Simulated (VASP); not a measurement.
A run of VASP 6.6.1 is set up as follows.

Contents of INCAR:

```
SYSTEM = Fe
PREC = Accurate
ENCUT = 600
EDIFF = 1E-6
ISMEAR = 0
SIGMA = 0.6
LREAL = .FALSE.
LASPH = .TRUE.
NELM = 120
ALGO = Normal
ISIF = 2
LWAVE = .FALSE.
LCHARG = .FALSE.
GGA = CA
NBANDS = 10
GGA_COMPAT = .FALSE.
```

Contents of KPOINTS:

```
regular mesh
0
G
  16 16 16
  0 0 0
```

File POSCAR:

```
Fe
1.0
   -1.3498227879      1.3498227879      1.3498227879
    1.3498227879     -1.3498227879      1.3498227879
    1.3498227879      1.3498227879     -1.3498227879
Fe
1
Direct
    0.0000000000      0.0000000000      0.0000000000
```

Potentials or basis: VASP PAW LDA potentials, release 64 (Fe).

Launch:

```console
$ cat potpaw_LDA.64/Fe/POTCAR > POTCAR
$ mpirun -np 1 vasp_std > vasp.out
```

Problem. Predict the pressure.

Solution. 3.7 GPa.

Problem. Predict the band gap on the k mesh.

Solution. Zero (bands 4 and 5 overlap by 2.29 eV).

Caveat: the cell stands under pressure; so wide a smearing shifts energies and pressures; the run has no spin polarisation. Spin polarisation is off, so any magnetic state and its effect on volume and gap are missing.

The LDA single point behind this took 11 s (wall time) on one MPI rank of Intel Xeon (Emerald Rapids). The host was shared with other jobs.
